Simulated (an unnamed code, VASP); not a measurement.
**As: VASP beside the unnamed code**

File INCAR:

```
  ALGO = Normal
  DIPOL = 0.5 0.5 0.336
  EDIFF = 1E-7
  ENCUT = 520
  GGA = PE
  IDIPOL = 3
  ISIF = 2
  ISMEAR = -1
  LASPH = True
  LCHARG = False
  LDIPOL = True
  LREAL = False
  LWAVE = False
  NBANDS = 18
  NELM = 100
  PREC = Accurate
  SIGMA = 0.02
```

Contents of KPOINTS:

```
k-points
0
Gamma
  6 8 1
```

POSCAR

```
As
1.0
    4.6871606320      0.0000000000      0.0000000000
    0.0000000000      3.5430515883      0.0000000000
    0.0000000000      0.0000000000     28.2703730404
As
4
Direct
    0.0706069046      0.0000000000      0.3780525463
    0.4293930954      0.5000000000      0.3780525463
    0.5706069046      0.5000000000      0.2940291405
    0.9293930954      0.0000000000      0.2940291405
```

Input for the unnamed code:

```yaml
crystal:
  lattice:
    - [4.687160632, 0.0, 0.0]
    - [0.0, 3.5430515883, 0.0]
    - [0.0, 0.0, 28.2703730404]
  atoms:
    - { symbol: As, position: [0.0706069046, 0.0, 0.3780525463] }
    - { symbol: As, position: [0.4293930954, 0.5, 0.3780525463] }
    - { symbol: As, position: [0.5706069046, 0.5, 0.2940291405] }
    - { symbol: As, position: [0.9293930954, 0.0, 0.2940291405] }
  periodic: [true, true, false]
kpoints:
  mp_grid: { grid: [6, 8, 1] }
  band_path:
    path:
      - [0.0, 0.0, 0.0]
      - [0.5, 0.0, 0.0]
      - [0.5, 0.5, 0.0]
      - [0.0, 0.5, 0.0]
      - [0.377604, 0.0, 0.0]
    npoints: 1
hamiltonian:
  xc: pbe
scf:
  occupations: { method: fermi_dirac, width: 0.02 }
  n_extra_bands: 5
output:
  forces: true
  stress: true
  eigenvalues: true
```

Change from the starting cell: hydrostatic strain -2.5%.

Alike in both runs: task single point; functional PBE; k mesh 6 × 8 × 1; occupations fermi-dirac, width 0.02 eV; no spin polarisation.

|  | VASP | unnamed code |
| --- | --- | --- |
| version | VASP 6.6.1 | unnamed code |
| potentials or method | VASP PAW PBE potentials, release 64 (As) | plane waves, PAW |
| plane-wave cutoff (eV) | 520 | 420 |
| valence electrons in the cell | 20 | 60 |

VASP gave:

| Property | Result |
| --- | --- |
| rms of the force components (eV/Å) | 0.261 |

Task: What did the unnamed code give for the same quantities?

Result: rms of the force components (eV/Å): 0.220.

Atom by atom the forces differ by 0.042 eV/Å (rms over components). The functional is the same, so the differences come from potentials, cutoffs and numerics. VASP's potentials hold 20 valence electrons a cell and the unnamed code's 60, so a difference there can come from the potentials and not from the codes.

Cost of the runs:

- unnamed code: 2 s of wall time on 4 threads of an AMD EPYC 9R45 (Zen 5), started by `dft run input.yaml --threads 4 --pin off --max-ram 5529MiB --backend cpu --events-out ev --progress --plain --runs-dir out`.

Each time is that of a single run on a shared host, so it is rough. A run may also have computed things that aren't shown. The unnamed code was a development build.
